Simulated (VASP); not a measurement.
Wanted: the native input for a VASP 6.6.1 run.

```yaml
Task: single point
Functional: PBEsol
Potentials_or_basis: VASP PAW PBE potentials, release 64 (Cr_pv, N)
Cutoff: 520 eV
k_mesh: 7 × 6 × 10
Occupations: fermi-dirac, width 0.05 eV
Spin: collinear spin, ferromagnetic start
Starting_moments: "[3.0, 3.0, 0.0, 0.0, 0.0, 0.0] μB"
Dipole_correction: no
Further_INCAR_settings: ALGO = Normal; EDIFF = 1e-06; NBANDS = 35
```

The structure of CrN2 lies in POSCAR:

```
CrN2
1.0
    3.8488781116      0.0000000000      0.0000000000
    0.0000000000      4.7322379411      0.0000000000
    0.0000000000      0.0000000000      2.7296040597
Cr N
2 4
Direct
    0.0000000000      0.0000000000      0.0000000000
    0.5000000000      0.5000000000      0.5000000000
    0.8644871870      0.5898149175      0.0000000000
    0.1355128130      0.4101850825      0.0000000000
    0.3644871870      0.9101850825      0.5000000000
    0.6355128130      0.0898149175      0.5000000000
```

The input as run:

INCAR

```
  PREC = Accurate
  ENCUT = 520
  EDIFF = 1E-6
  ISMEAR = -1
  SIGMA = 0.05
  LREAL = False
  LASPH = True
  NELM = 150
  ALGO = Normal
  ISIF = 2
  LWAVE = False
  LCHARG = True
  ISPIN = 2
  MAGMOM = 3 3 0 0 0 0
  LORBIT = 11
  LMAXMIX = 4
  GGA = PS
  LELF = True
  LVHAR = True
  NBANDS = 35
```

KPOINTS

```
Automatic mesh
0
Gamma
  7 6 10
```

Potentials or basis: VASP PAW PBE potentials, release 64 (Cr_pv, N).

The run is started by

```sh
$ cat potpaw_PBE.64/Cr_pv/POTCAR potpaw_PBE.64/N/POTCAR > POTCAR
$ mpirun -np 1 vasp_std > vasp.out
```

Results of the run:

```json
{
  "Pressure": "2.2 GPa",
  "Largest force": "0.072 eV/Å",
  "Net moment": "4.17 μB per cell",
  "Site moments": "Cr +2.13; N -0.07 μB",
  "Valence electrons inside the program's atomic spheres": "Cr 10.99; N 3.77"
}
```

Caveat: the PAW data sets were made with another functional, which shifts forces and pressure a little; the run started ferromagnetic, and an antiferromagnetic order may lie lower in energy.

Wall time 8 min on 1 thread of AMD EPYC 7R13, with other jobs on the host, peak memory 0.34 GiB.
